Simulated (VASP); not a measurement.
# GaN: single point with PBE

The system is GaN, a slab with vacuum.

```xyz
2
Lattice="3.2190 0.0000 0.0000 -1.6095 2.7877 0.0000 0.0000 0.0000 28.0000" Properties=species:S:1:pos:R:3 pbc="T T T"
Ga    0.0000    1.8585   14.2855
N     1.6095    0.9292   13.7145
```

```yaml
Program: VASP 6.6.1
Task: single point
Functional: PBE
Potentials_or_basis: VASP PAW PBE potentials, release 64 (Ga_d, N)
Cutoff: 520 eV
k_mesh: 12 × 12 × 1
Occupations: gaussian, width 0.02 eV
Spin: no spin polarisation
```

```
Largest force          : 2.504 eV/Å
Band gap on the k mesh : 1.52 eV
```

Forces in eV/Å, atoms in the order of the input:
```
Ga   0.000  0.000 -2.504
N    0.000  0.000  2.504
```

Levels at points of the mesh, in eV from the valence-band top:
| k point | band 7 | band 8 | band 9 | band 10 | band 11 | band 12 |
| --- | --- | --- | --- | --- | --- | --- |
| (0.00, 0.00, 0.00) | -3.26 | 0.00 | 0.00 | 1.52 | 3.79 | 4.36 |
| (0.50, 0.00, 0.00) | -5.57 | -1.42 | -0.75 | 2.71 | 5.04 | 7.77 |

Run time: 2.3 min on 1 thread of Intel Xeon 8481C, with other jobs on the host, peak memory 0.34 GiB.
